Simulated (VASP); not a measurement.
# HfH3F (P4/mmm) in VASP: relaxation of cell and atoms with PBE

Aim: the relaxation of cell and atoms of HfH3F with PBE.

Everything below comes from runs of VASP 6.6.1. Logs are shortened: lines on timing, memory, paths and dates and some standing lists are left out, and cuts for length are marked.

## Step 1: The cell of the first run

Symmetry: P4/mmm, No. 123, tetragonal system. Conventional cell: a = 3.497 Å, b = 3.497 Å, c = 3.638 Å, α = 90.00°, β = 90.00°, γ = 90.00°. Within 2.3 Å of Hf (site symmetry 4/mmm) lie 6 H at 1.75 to 1.82 Å. Within 2.6 Å of H (site symmetry 4/mmm) lie 2 Hf at 1.82 Å and 4 F at 2.47 Å and 8 H at 2.52 Å. H (site symmetry mmm) has 2 Hf at 1.75 Å within 2.3 Å. F (site symmetry 4/mmm) has 12 H at 2.47 to 2.52 Å and 8 Hf at 3.07 Å within 3.3 Å.

The cell was generated, and may not be a known phase.

## Step 2: Relaxation of cell and atoms, PBE

File INCAR:

```
ALGO     = Normal         # electronic algorithm
EDIFF    = 1E-7           # SCF threshold, eV
EDIFFG   = -0.04          # ionic threshold
ENCUT    = 600            # plane-wave cutoff, eV
GGA      = PE             # functional
GGA_COMPAT= F            
IBRION   = 2              # ionic algorithm
ISIF     = 3              # what is computed and relaxed
ISMEAR   = 0              # smearing method
LASPH    = T              # aspherical terms in the spheres
LCHARG   = F              # write CHGCAR
LREAL    = F              # projectors in reciprocal space
LWAVE    = F              # write WAVECAR
NELM     = 120            # most SCF steps
NELMIN   = 4            
NSW      = 90             # ionic steps
PREC     = Accurate       # precision mode
SIGMA    = 0.1            # smearing width, eV
```

File KPOINTS:

```
k-points
0
Gamma
  6 6 6
```

File POSCAR:

```
HfH3F
1.0
    3.4971493600      0.0000000000      0.0000000000
    0.0000000000      3.4971493600      0.0000000000
    0.0000000000      0.0000000000      3.6378148000
Hf H F
1 3 1
Direct
    0.0000000000      0.0000000000      0.0000000000
    0.0000000000      0.0000000000      0.5000000000
    0.5000000000      0.0000000000      0.0000000000
    0.0000000000      0.5000000000      0.0000000000
    0.5000000000      0.5000000000      0.5000000000
```

Potentials or basis: VASP PAW PBE potentials, release 64 (Hf_pv, H, F).

Run with:

```
$ cat potpaw_PBE.64/Hf_pv/POTCAR potpaw_PBE.64/H/POTCAR potpaw_PBE.64/F/POTCAR > POTCAR
$ mpirun -np 1 vasp_std > vasp.out
```

OUTCAR:

```text
EDIFF = 1E-7
   EDIFFG = -0.04
   ENCUT = 600
   GGA = PE
   IBRION = 2
   ISIF = 3
   ISMEAR = 0
   LASPH = T
   LREAL = F
   NELM = 120
   NELMIN = 4
   NSW = 90
   PREC = Accurate

 ion  position               nearest neighbor table
   1  0.000  0.000  0.000-   3 1.75   4 1.75   4 1.75   3 1.75   2 1.82   2 1.82
   2  0.000  0.000  0.500-   1 1.82   1 1.82
   3  0.500  0.000  0.000-   1 1.75   1 1.75
   4  0.000  0.500  0.000-   1 1.75   1 1.75
   5  0.500  0.500  0.500-

  LATTYP: Found a simple tetragonal cell.
 ALAT       =     3.4971493600
 C/A-ratio  =     1.0402228860

  Lattice vectors:

 A1 = (   3.4971493600,   0.0000000000,   0.0000000000)
 A2 = (   0.0000000000,   3.4971493600,   0.0000000000)
 A3 = (   0.0000000000,   0.0000000000,   3.6378148000)

Analysis of symmetry for initial positions (statically):
=====================================================================
 Subroutine PRICEL returns:
 Original cell was already a primitive cell.

 Routine SETGRP: Setting up the symmetry group for a
 simple tetragonal supercell.

 Subroutine GETGRP returns: Found 16 space group operations
 (whereof 16 operations were pure point group operations)
 out of a pool of 16 trial point group operations.

The static configuration has the point symmetry D_4h.

Analysis of symmetry for dynamics (positions and initial velocities):
=====================================================================
 Subroutine PRICEL returns:
 Original cell was already a primitive cell.

 Routine SETGRP: Setting up the symmetry group for a
 simple tetragonal supercell.

 Subroutine GETGRP returns: Found 16 space group operations
 (whereof 16 operations were pure point group operations)
 out of a pool of 16 trial point group operations.

The dynamic configuration has the point symmetry D_4h.

 Subroutine INISYM returns: Found 16 space group operations
 (whereof 16 operations are pure point group operations),
 and found     1 'primitive' translations

----------------------------------------------------------------------------------------

                                     Primitive cell

  volume of cell :      44.4907

  direct lattice vectors                    reciprocal lattice vectors
     3.497149360  0.000000000  0.000000000     0.285947181  0.000000000  0.000000000
     0.000000000  3.497149360  0.000000000     0.000000000  0.285947181  0.000000000
     0.000000000  0.000000000  3.637814800     0.000000000  0.000000000  0.274890300

  length of vectors
     3.497149360  3.497149360  3.637814800     0.285947181  0.285947181  0.274890300

  position of ions in fractional coordinates (direct lattice)
     0.000000000  0.000000000  0.000000000
[... 81 lines left out ...]
   LASPH  =      T    aspherical Exc in radial PAW
   ENCUT  =  600.0 eV  44.10 Ry    6.64 a.u.   6.98  6.98  7.27*2*pi/ulx,y,z
   NELM   =    120;   NELMIN=  4; NELMDL= -5     # of ELM steps
   EDIFF  = 0.1E-06   stopping-criterion for ELM
   LREAL  =      F    real-space projection
   EDIFFG = -.4E-01   stopping-criterion for IOM
   NSW    =     90    number of steps for IOM
   IBRION =      2    ionic relax: 0-MD 1-quasi-New 2-CG
   NFREE  =      1    steps in history (QN), initial steepest desc. (CG)
   ISIF   =      3    stress and relaxation
   ISYM   =      2    0-nonsym 1-usesym 2-fastsym
   POTIM  = 0.5000    time-step for ionic-motion
   TEBEG  =    0.0;   TEEND  =   0.0 temperature during run
   PSTRESS=    0.0 pullay stress
   NELECT =      20.0000    total number of electrons
   NUPDOWN=      -1.0000    fix difference up-down
   EMIN   =  10.00;   EMAX   =-10.00  energy-range for DOS
   EFERMI =   0.00;   METHOD = LEGACY
   ISMEAR =     0;   SIGMA  =   0.10  broadening in eV -4-tet -1-fermi 0-gaus
   EFERMI_NEDOS =   21; number of points for ismear=-14 and -15
   IALGO  =     38    algorithm
   IMIX   =      4    mixing-type and parameters
     AMIX     =   0.40;   BMIX     =  1.00
     AMIX_MAG =   1.60;   BMIX_MAG =  1.00
  volume/ion in A,a.u.               =       8.90        60.05
  Fermi-wavevector in a.u.,A,eV,Ry     =   1.254089  2.369885 21.398431  1.572740
  Thomas-Fermi vector in A             =   2.387911
   LORBIT       =      0    0 simple, 1 ext, 2 COOP (PROOUT), +10 PAW based schemes
   GGA     = PE    functional components
   LHFCALC =     F    Hartree Fock is set to
   AEXX    =    0.0000 exact exchange contribution
   IVDW    =     0    specifies the selected vdW correction
   LEPSILON=     F    determine dielectric tensor
   LRPA    =     F    only Hartree local field effects (RPA)
 conjugate gradient relaxation of ions
 non-spin polarized calculation
 Gauss-broadening in eV      SIGMA  =   0.10
  energy-cutoff  :      600.00
  volume of cell :       44.49
 maximum number of plane-waves:      1504
 NGX is ok and might be reduce to    28
   NGX = 13   NGY = 13   NGZ = 15

--------------------------------------- Ionic step        1  -------------------------------------------

 number of electron      20.0000000 magnetization

 Free energy of the ion-electron system (eV)
  ---------------------------------------------------
  ext. energy  EPLUGINS =         0.00000000
  ---------------------------------------------------
  free energy    TOTEN  =       -23.55873580 eV

  energy without entropy =      -23.55865456  energy(sigma->0) =      -23.55869518

 E-fermi :   1.7461     XC(G=0): -10.1487

 val. band max:        1.5878099397   @ k =   0.5000   0.0000   0.5000
 cond. band min:       1.8843857679   @ k =   0.5000   0.5000   0.0000
 fundamental gap:      0.2965758281
 Fermi energy:         1.7460611085

 k-point     1 :       0.0000    0.0000    0.0000
  band No.  band energies     occupation
      1     -29.2913      2.00000
      2     -29.2913      2.00000
      3     -29.2650      2.00000
      4     -19.7678      2.00000
      5      -5.2870      2.00000
      6      -3.8638      2.00000
      7      -3.3727      2.00000
      8      -1.3059      2.00000
      9      -1.1533      2.00000
     10      -1.1533      2.00000
     11       5.4795      0.00000
     12       5.4795      0.00000
     13       5.5984      0.00000
     14      11.7830      0.00000
[... 546 lines left out ...]
--------------------------------------- Ionic step        5  -------------------------------------------

 number of electron      19.9999981 magnetization

 Free energy of the ion-electron system (eV)
  ---------------------------------------------------
  ext. energy  EPLUGINS =         0.00000000
  ---------------------------------------------------
  free energy    TOTEN  =       -24.04138459 eV

  energy without entropy =      -24.04138459  energy(sigma->0) =      -24.04138459

 E-fermi :   0.6786     XC(G=0):  -9.4312

 val. band max:        0.1351513648   @ k =   0.5000   0.0000   0.5000
 cond. band min:       1.1756654209   @ k =   0.5000   0.5000   0.0000
 fundamental gap:      1.0405140561
 Fermi energy:         0.6786376075

 k-point     1 :       0.0000    0.0000    0.0000
  band No.  band energies     occupation
      1     -30.9394      2.00000
      2     -30.9394      2.00000
      3     -30.9393      2.00000
      4     -20.0527      2.00000
      5      -5.8441      2.00000
      6      -4.0914      2.00000
      7      -4.0883      2.00000
      8      -1.5679      2.00000
      9      -1.5668      2.00000
     10      -1.5668      2.00000
     11       3.7944      0.00000
     12       3.7944      0.00000
     13       3.7951      0.00000
     14      10.0799      0.00000
[... 423 lines left out ...]
  FREE ENERGIE OF THE ION-ELECTRON SYSTEM (eV)
  ---------------------------------------------------
  free  energy   TOTEN  =       -24.0413845927 eV

  energy  without entropy=      -24.0413845927  energy(sigma->0) =      -24.04138459

 reached required accuracy - stopping structural energy minimisation
```

CONTCAR:

```text
HfH3F
   1.00000000000000
     3.7405692952477629    0.0000000000000000    0.0000000000000000
    -0.0000000000000000    3.7405692952477629   -0.0000000000000000
     0.0000000000000000   -0.0000000000000000    3.7416227190352656
  Hf              H               F
     1     3     1
Direct
     0.0000000000000000    0.0000000000000000    0.0000000000000000
     0.0000000000000000    0.0000000000000000    0.5000000000000000
     0.5000000000000000    0.0000000000000000    0.0000000000000000
     0.0000000000000000    0.5000000000000000    0.0000000000000000
     0.5000000000000000    0.5000000000000000    0.5000000000000000

  0.00000000E+00  0.00000000E+00  0.00000000E+00
  0.00000000E+00  0.00000000E+00  0.00000000E+00
  0.00000000E+00  0.00000000E+00  0.00000000E+00
  0.00000000E+00  0.00000000E+00  0.00000000E+00
  0.00000000E+00  0.00000000E+00  0.00000000E+00
```

Wall time 90 s (1 thread of Intel Xeon 8481C, shared host); peak memory 0.19 GiB.

Results:

* Free energy: -24.0414 eV
* Relaxed volume: 10.47 Å³/atom
* Relaxed cell: a = 3.741 Å, b = 3.741 Å, c = 3.742 Å, α = 90.00°, β = 90.00°, γ = 90.00°
* Space group after relaxing (to 0.1 Å): Pm-3m (No. 221)
* Energy gained by relaxing: 96.5 meV/atom
* Ionic steps: 5
* Pressure after relaxing: 0.2 GPa
* Band gap on the k mesh: 1.04 eV

Step by step:
```tsv
step	energy change (eV)	largest force (eV/Å)	pressure (GPa)	volume (Å³)
1	0.0000	0.0000	19.54	44.49
2	-0.4799	0.0000	1.11	51.82
3	-0.4812	0.0000	0.31	52.32
4	-0.4811	0.0000	0.58	52.15
5	-0.4826	0.0000	0.25	52.35
```

Final structure:
```cif
data_structure
_symmetry_space_group_name_H-M 'P 1'
_symmetry_Int_Tables_number 1
_cell_length_a 3.7406
_cell_length_b 3.7406
_cell_length_c 3.7416
_cell_angle_alpha 90.000
_cell_angle_beta 90.000
_cell_angle_gamma 90.000
_cell_volume 52.35
loop_
_atom_site_label
_atom_site_type_symbol
_atom_site_fract_x
_atom_site_fract_y
_atom_site_fract_z
_atom_site_occupancy
Hf1 Hf 0.00000 0.00000 0.00000 1
H1 H 0.00000 0.00000 0.50000 1
H2 H 0.50000 0.00000 0.00000 1
H3 H 0.00000 0.50000 0.00000 1
F1 F 0.50000 0.50000 0.50000 1
```

Levels at points of the mesh, in eV from the valence-band top:
```csv
k point,band 6,band 7,band 8,band 9,band 10,band 11,band 12,band 13,band 14
"(0.00, 0.00, 0.00)",-4.23,-4.22,-1.70,-1.70,-1.70,3.66,3.66,3.66,9.94
"(0.50, 0.00, 0.00)",-4.08,-1.77,-1.76,-1.76,-0.93,2.97,2.97,3.77,3.85
"(0.50, 0.50, 0.00)",-3.05,-3.05,-1.56,0.00,0.00,1.04,2.67,2.67,3.52
"(0.00, 0.00, 0.50)",-4.08,-1.77,-1.76,-1.76,-0.93,2.97,2.97,3.77,3.85
"(0.50, 0.00, 0.50)",-3.05,-3.05,-1.56,0.00,0.00,1.04,2.67,2.67,3.52
"(0.50, 0.50, 0.50)",-2.48,-2.48,-1.14,-1.14,-1.14,2.29,2.29,2.29,3.58
```

Caveat: the volume moved by over 15 % at a fixed basis, so the end points are rough; spin-orbit coupling is left out, which moves the levels of the heavy elements. A k mesh can miss the band edges.
